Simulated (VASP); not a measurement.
# Na (P6_3/mmc) in VASP: a series of runs

Runs on Na. Level: PBEsol. Tasks: single point, relaxation of cell and atoms.

Everything below comes from runs of VASP 6.6.1. Logs are shortened: lines on timing, memory, paths and dates and some standing lists are left out, and cuts for length are marked.

## Step 1: The cell of the first run

It takes space group P6_3/mmc (No. 194, hexagonal). The conventional cell has a = 3.748 Å, b = 3.748 Å, c = 11.958 Å, α = 90.00°, β = 90.00°, γ = 120.00°. Na (site symmetry -6m2) has 12 Na at 3.69 to 3.75 Å within 4.8 Å. Within 4.8 Å of Na (site symmetry -3m) lie 12 Na at 3.69 to 3.75 Å.

This isn't the form of Na at room conditions, which is bcc.

## Step 2: Single point, PBEsol

The input, INCAR:

```
SYSTEM = Na
PREC = Accurate
ENCUT = 520
EDIFF = 1E-6
ISMEAR = -1
SIGMA = 0.05
LREAL = .False.
LASPH = .True.
NELM = 80
ALGO = Normal
ISIF = 2
LWAVE = .False.
LCHARG = .False.
GGA = PS
NBANDS = 22
```

The input, KPOINTS:

```
regular mesh
0
Gamma
  8 8 3
  0 0 0
```

The input, POSCAR:

```
Na
1.0
    3.7475840715      0.0000000000      0.0000000000
   -1.8737920358      3.2455030087      0.0000000000
    0.0000000000      0.0000000000     11.9581145858
Na
4
Direct
    0.6666666667      0.3333333333      0.7500000000
    0.0000000000      0.0000000000      0.5000000000
    0.3333333333      0.6666666667      0.2500000000
    0.0000000000      0.0000000000      0.0000000000
```

Potentials or basis: VASP PAW PBE potentials, release 64 (Na_pv).

Started as:

```sh
> cat potpaw_PBE.64/Na_pv/POTCAR > POTCAR
> mpirun -np 1 vasp_std > vasp.out
```

OUTCAR:

```text
SYSTEM = Na
   PREC = Accurate
   ENCUT = 520
   EDIFF = 1E-6
   ISMEAR = -1
   LREAL = .False.
   LASPH = .True.
   NELM = 80
   ISIF = 2
   GGA = PS

 ion  position               nearest neighbor table
   1  0.667  0.333  0.750-
   2  0.000  0.000  0.500-
   3  0.333  0.667  0.250-
   4  0.000  0.000  0.000-

  LATTYP: Found a hexagonal cell.
 ALAT       =     3.7475840715
 C/A-ratio  =     3.1908862770

  Lattice vectors:

 A1 = (   3.7475840715,   0.0000000000,   0.0000000000)
 A2 = (  -1.8737920358,   3.2455030087,   0.0000000000)
 A3 = (   0.0000000000,   0.0000000000,  11.9581145858)

Analysis of symmetry for initial positions (statically):
=====================================================================
 Subroutine PRICEL returns:
 Original cell was already a primitive cell.

 Routine SETGRP: Setting up the symmetry group for a
 hexagonal supercell.

 Subroutine GETGRP returns: Found 24 space group operations
 (whereof 12 operations were pure point group operations)
 out of a pool of 24 trial point group operations.

The static configuration has the point symmetry D_3d.
 The point group associated with its full space group is D_6h.

Analysis of symmetry for dynamics (positions and initial velocities):
=====================================================================
 Subroutine PRICEL returns:
 Original cell was already a primitive cell.

 Routine SETGRP: Setting up the symmetry group for a
 hexagonal supercell.

 Subroutine GETGRP returns: Found 24 space group operations
 (whereof 12 operations were pure point group operations)
 out of a pool of 24 trial point group operations.

The dynamic configuration has the point symmetry D_3d.
 The point group associated with its full space group is D_6h.

 Subroutine INISYM returns: Found 24 space group operations
 (whereof 12 operations are pure point group operations),
 and found     1 'primitive' translations

----------------------------------------------------------------------------------------

                                     Primitive cell

  volume of cell :     145.4441

  direct lattice vectors                    reciprocal lattice vectors
     3.747584071  0.000000000  0.000000000     0.266838577  0.154059324  0.000000000
    -1.873792036  3.245503009  0.000000000     0.000000000  0.308118648  0.000000000
     0.000000000  0.000000000 11.958114586     0.000000000  0.000000000  0.083625223

  length of vectors
     3.747584071  3.747584071 11.958114586     0.308118648  0.308118648  0.083625223

  position of ions in fractional coordinates (direct lattice)
     0.666666667  0.333333333  0.750000000
     0.000000000  0.000000000  0.500000000
     0.333333333  0.666666667  0.250000000
     0.000000000  0.000000000  0.000000000

  ion indices of the primitive-cell ions
   primitive index   ion index
                 1           1
                 2           2
                 3           3
                 4           4

----------------------------------------------------------------------------------------

 KPOINTS: regular mesh

Automatic generation of k-mesh.
 Grid dimensions read from file:
 generate k-points for:    8    8    3

 Generating k-lattice:

  Cartesian coordinates                     Fractional coordinates (reciprocal lattice)
     0.033354822  0.019257416  0.000000000     0.125000000 -0.000000000  0.000000000
     0.000000000  0.038514831  0.000000000     0.000000000  0.125000000  0.000000000
     0.000000000  0.000000000  0.027875074     0.000000000  0.000000000  0.333333333

  Length of vectors
     0.038514831  0.038514831  0.027875074

  Shift w.r.t. Gamma in fractional coordinates (k-lattice)
     0.000000000  0.000000000  0.000000000

 Subroutine IBZKPT returns following result:
 ===========================================

 Found     20 irreducible k-points:

 Following reciprocal coordinates:
            Coordinates               Weight
  0.000000  0.000000  0.000000      1.000000
  0.125000 -0.000000  0.000000      6.000000
  0.250000 -0.000000  0.000000      6.000000
  0.375000 -0.000000  0.000000      6.000000
  0.500000 -0.000000  0.000000      3.000000
  0.125000  0.125000  0.000000      6.000000
[... 12 lines left out ...]
  0.250000  0.250000  0.333333     12.000000
  0.375000  0.250000  0.333333     12.000000
   k-points           NKPTS =     20   k-points in BZ     NKDIM =     20   number of bands    NBANDS=     22
   number of dos      NEDOS =    301   number of ions     NIONS =      4
   total plane-waves  NPLWV =  70560
   dimension x,y,z NGX =    28 NGY =   28 NGZ =   90
   dimension x,y,z NGXF=    56 NGYF=   56 NGZF=  180
   ions per type =               4
   NGX,Y,Z   is equivalent  to a cutoff of  12.42, 12.42, 12.51 a.u.
   NGXF,Y,Z  is equivalent  to a cutoff of  24.84, 24.84, 25.02 a.u.
 SYSTEM =  Na
   PREC   = accura    normal or accurate (medium, high low for compatibility)
   ISTART =      0    job   : 0-new  1-cont  2-samecut
   ICHARG =      2    charge: 1-file 2-atom 10-const
   ISPIN  =      1    spin polarized calculation?
   LNONCOLLINEAR =      F non collinear calculations
   LSORBIT =      F    spin-orbit coupling
   LASPH  =      T    aspherical Exc in radial PAW
   ENCUT  =  520.0 eV  38.22 Ry    6.18 a.u.   6.97  6.97 22.23*2*pi/ulx,y,z
   NELM   =     80;   NELMIN=  2; NELMDL= -5     # of ELM steps
   EDIFF  = 0.1E-05   stopping-criterion for ELM
   LREAL  =      F    real-space projection
   EDIFFG = 0.1E-04   stopping-criterion for IOM
   NSW    =      0    number of steps for IOM
   IBRION =     -1    ionic relax: 0-MD 1-quasi-New 2-CG
   NFREE  =      0    steps in history (QN), initial steepest desc. (CG)
   ISIF   =      2    stress and relaxation
   ISYM   =      2    0-nonsym 1-usesym 2-fastsym
   POTIM  = 0.5000    time-step for ionic-motion
   TEBEG  =    0.0;   TEEND  =   0.0 temperature during run
   PSTRESS=    0.0 pullay stress
   NELECT =      28.0000    total number of electrons
   NUPDOWN=      -1.0000    fix difference up-down
   EMIN   =  10.00;   EMAX   =-10.00  energy-range for DOS
   EFERMI =   0.00;   METHOD = LEGACY
   ISMEAR =    -1;   SIGMA  =   0.05  broadening in eV -4-tet -1-fermi 0-gaus
   EFERMI_NEDOS =   21; number of points for ismear=-14 and -15
   IALGO  =     38    algorithm
   IMIX   =      4    mixing-type and parameters
     AMIX     =   0.40;   BMIX     =  1.00
     AMIX_MAG =   1.60;   BMIX_MAG =  1.00
  volume/ion in A,a.u.               =      36.36       245.38
  Fermi-wavevector in a.u.,A,eV,Ry     =   0.945284  1.786327 12.157637  0.893561
  Thomas-Fermi vector in A             =   2.073170
   LORBIT       =      0    0 simple, 1 ext, 2 COOP (PROOUT), +10 PAW based schemes
   GGA     = PS    functional components
   LHFCALC =     F    Hartree Fock is set to
   AEXX    =    0.0000 exact exchange contribution
   IVDW    =     0    specifies the selected vdW correction
   LEPSILON=     F    determine dielectric tensor
   LRPA    =     F    only Hartree local field effects (RPA)
 non-spin polarized calculation
  energy-cutoff  :      520.00
  volume of cell :      145.44
 maximum number of plane-waves:      3941
 NGX is ok and might be reduce to    28

 number of electron      27.9999989 magnetization

 Free energy of the ion-electron system (eV)
  ---------------------------------------------------
  ext. energy  EPLUGINS =         0.00000000
  ---------------------------------------------------
  free energy    TOTEN  =        -5.60428775 eV

  energy without entropy =       -5.59056416  energy(sigma->0) =       -5.59742596

 E-fermi :   0.3543     XC(G=0):  -6.5519

 val. band max:        0.1956155415   @ k =   0.2500   0.2500   0.3333
 cond. band min:       0.4096635818   @ k =   0.3750   0.1250   0.3333
 fundamental gap:      0.2140480402
 Fermi energy:         0.3542564981

 k-point     1 :       0.0000    0.0000    0.0000
  band No.  band energies     occupation
      1     -24.4465      2.00000
      2     -24.4267      2.00000
      3     -24.4261      2.00000
      4     -24.4115      2.00000
      5     -24.4115      2.00000
      6     -24.4086      2.00000
[... 14 lines left out ...]
     21      10.2944      0.00000
     22      10.4797      0.00000

 k-point     2 :       0.1250   -0.0000    0.0000
  band No.  band energies     occupation
      1     -24.4446      2.00000
      2     -24.4274      2.00000
      3     -24.4269      2.00000
      4     -24.4152      2.00000
      5     -24.4128      2.00000
      6     -24.4113      2.00000
[... 14 lines left out ...]
     21       8.4898      0.00000
     22       8.5514      0.00000

 k-point     3 :       0.2500   -0.0000    0.0000
  band No.  band energies     occupation
      1     -24.4397      2.00000
      2     -24.4315      2.00000
      3     -24.4310      2.00000
      4     -24.4237      2.00000
      5     -24.4201      2.00000
      6     -24.4157      2.00000
[... 14 lines left out ...]
     21       7.0446      0.00000
     22       7.0863      0.00000

 k-point     4 :       0.3750   -0.0000    0.0000
  band No.  band energies     occupation
      1     -24.4394      2.00000
      2     -24.4391      2.00000
      3     -24.4319      2.00000
      4     -24.4309      2.00000
      5     -24.4299      2.00000
      6     -24.4188      2.00000
[... 14 lines left out ...]
     21       6.1741      0.00000
     22       6.5537      0.00000

 k-point     5 :       0.5000   -0.0000    0.0000
  band No.  band energies     occupation
      1     -24.4427      2.00000
      2     -24.4423      2.00000
      3     -24.4352      2.00000
      4     -24.4341      2.00000
      5     -24.4252      2.00000
      6     -24.4230      2.00000
[... 317 lines left out ...]
 k-point    18 :       0.3750    0.1250    0.3333
  band No.  band energies     occupation
      1     -24.4397      2.00000
      2     -24.4386      2.00000
      3     -24.4361      2.00000
      4     -24.4348      2.00000
      5     -24.4244      2.00000
      6     -24.4223      2.00000
[... 14 lines left out ...]
     21       5.0230      0.00000
     22       5.4599      0.00000

 k-point    19 :       0.2500    0.2500    0.3333
  band No.  band energies     occupation
      1     -24.4369      2.00000
      2     -24.4357      2.00000
      3     -24.4346      2.00000
      4     -24.4330      2.00000
      5     -24.4257      2.00000
      6     -24.4244      2.00000
[... 14 lines left out ...]
     21       4.8284      0.00000
     22       5.1180      0.00000

 k-point    20 :       0.3750    0.2500    0.3333
  band No.  band energies     occupation
      1     -24.4368      2.00000
      2     -24.4364      2.00000
      3     -24.4341      2.00000
      4     -24.4329      2.00000
      5     -24.4271      2.00000
      6     -24.4264      2.00000
[... 14 lines left out ...]
     21       4.1286      0.00000
     22       4.3043      0.00000

------------------------ aborting loop because EDIFF is reached ----------------------------------------

  FORCE on cell =-STRESS in cart. coord.  units (eV):
  Direction    XX          YY          ZZ          XY          YZ          ZX
  --------------------------------------------------------------------------------------
  -------------------------------------------------------------------------------------
  Total       -0.0054593     -0.0054593      0.0142929      0.0000000      0.0000000      0.0000000
  in kB       -0.0601380     -0.0601380      0.1574466      0.0000000      0.0000000      0.0000000
  external PRESSURE =       0.0123902 kB  Pullay stress =       0.0000000 kB

 VOLUME and BASIS-vectors are now :
 -----------------------------------------------------------------------------
  energy-cutoff  :      520.00
  volume of cell :      145.44
      direct lattice vectors                 reciprocal lattice vectors
     3.747584071  0.000000000  0.000000000     0.266838577  0.154059324  0.000000000
    -1.873792036  3.245503009  0.000000000     0.000000000  0.308118648  0.000000000
     0.000000000  0.000000000 11.958114586     0.000000000  0.000000000  0.083625223

 POSITION                                       TOTAL-FORCE (eV/Angst)
 -----------------------------------------------------------------------------------
      1.87379      1.08183      8.96859        -0.000000     -0.000000     -0.000000
      0.00000      0.00000      5.97906         0.000000      0.000000      0.000000
     -0.00000      2.16367      2.98953         0.000000      0.000000      0.000000
      0.00000      0.00000      0.00000         0.000000      0.000000      0.000000
 -----------------------------------------------------------------------------------
    total drift:                                0.000000     -0.000000      0.000000

  FREE ENERGIE OF THE ION-ELECTRON SYSTEM (eV)
  ---------------------------------------------------
  free  energy   TOTEN  =        -5.6042877529 eV

  energy  without entropy=       -5.5905641610  energy(sigma->0) =       -5.59742596
```

It took 1.7 min on 1 thread of Intel Xeon 8259CL, shared host; peak memory 0.21 GiB.

Results:

| Quantity | Value |
| --- | --- |
| Free energy | -5.6043 eV |
| Pressure | 0.0 GPa |
| Band gap on the k mesh | zero (bands 14 and 15 overlap by 3.25 eV) |

Levels at points of the mesh, in eV from the Fermi level:
```
           k point  band 12  band 13  band 14  band 15  band 16  band 17
(0.00, 0.00, 0.00)   -24.76    -3.31    -2.24    -2.24     0.66     1.14
(0.50, 0.00, 0.00)   -24.76     0.22     0.28     1.05     1.13     1.46
```

Caveat: the PAW data sets were made with another functional, which shifts forces and pressure a little.

## Step 3: Relaxation of cell and atoms, PBEsol

This run uses another cell than the first one, of 37.17 Å³/atom.

The input, INCAR:

```
ALGO     = Normal         # electronic algorithm
EDIFF    = 1E-6           # SCF threshold, eV
EDIFFG   = -0.01          # ionic threshold
ENCUT    = 600            # plane-wave cutoff, eV
GGA      = PS             # functional
IBRION   = 2              # ionic algorithm
ISIF     = 3              # what is computed and relaxed
ISMEAR   = -1             # smearing method
LASPH    = T              # aspherical terms in the spheres
LCHARG   = F              # write CHGCAR
LREAL    = F              # projectors in reciprocal space
LWAVE    = F              # write WAVECAR
NELM     = 100            # most SCF steps
NSW      = 60             # ionic steps
PREC     = Accurate       # precision mode
SIGMA    = 0.05           # smearing width, eV
```

The input, KPOINTS:

```
k-points
0
Gamma
  8 8 3
```

The input, POSCAR:

```
Na
1.0
    3.7003831212      0.0000000000      0.0000000000
   -1.8501915606      3.2046257867      0.0000000000
    0.0000000000      0.0000000000     12.5373215400
Na
4
Direct
    0.6666666667      0.3333333333      0.7500000000
    0.0000000000      0.0000000000      0.5000000000
    0.3333333333      0.6666666667      0.2500000000
    0.0000000000      0.0000000000      0.0000000000
```

Potentials or basis: VASP PAW PBE potentials, release 64 (Na_pv).

Started as:

```sh
> cat potpaw_PBE.64/Na_pv/POTCAR > POTCAR
> mpirun -np 1 vasp_std > vasp.out
```

It took 7.4 min on 1 thread of Intel Xeon 8259CL, shared host; peak memory 0.27 GiB.

The run converged. Its results:

| Item | Value |
| --- | --- |
| Free energy | -5.6049 eV |
| Relaxed volume | 36.16 Å³/atom |
| Relaxed cell | a = 3.737 Å, b = 3.737 Å, c = 11.957 Å, α = 90.00°, β = 90.00°, γ = 120.00° |
| Space group after relaxing (to 0.1 Å) | P6_3/mmc (No. 194) |
| Energy gained by relaxing | 4.9 meV/atom |
| Ionic steps | 6 |
| Pressure after relaxing | 0.0 GPa |
| Band gap on the k mesh | zero (bands 14 and 15 overlap by 3.27 eV) |

Step by step:
```
step  energy change (eV)  largest force (eV/Å)  pressure (GPa)  volume (Å³)
   1              0.0000                0.0000           -0.15       148.67
   2             -0.0065                0.0000           -0.12       147.92
   3             -0.0176                0.0000           -0.03       145.90
   4             -0.0109                0.0000            0.22       141.68
   5             -0.0194                0.0000            0.05       144.32
   6             -0.0195                0.0000            0.03       144.64
```

Final structure:
```
Na
1.0
     3.73740    0.00000    0.00000
    -1.86870    3.23668    0.00000
     0.00000    0.00000   11.95713
Na
4
Direct
  0.66667 0.33333 0.75000
  0.00000 0.00000 0.50000
  0.33333 0.66667 0.25000
  0.00000 0.00000 0.00000
```

Levels at points of the mesh, in eV from the Fermi level:
| k point | band 10 | band 11 | band 12 | band 13 | band 14 | band 15 | band 16 | band 17 | band 18 |
| --- | --- | --- | --- | --- | --- | --- | --- | --- | --- |
| (0.00, 0.00, 0.00) | -24.76 | -24.76 | -24.76 | -3.33 | -2.25 | -2.25 | 0.65 | 1.12 | 5.84 |
| (0.50, 0.00, 0.00) | -24.77 | -24.76 | -24.76 | 0.22 | 0.28 | 1.05 | 1.14 | 1.47 | 1.55 |

Caveat: the PAW data sets were made with another functional, which shifts forces and pressure a little.

The gap in the log of VASP goes by the Fermi energy; the results here count the filled bands.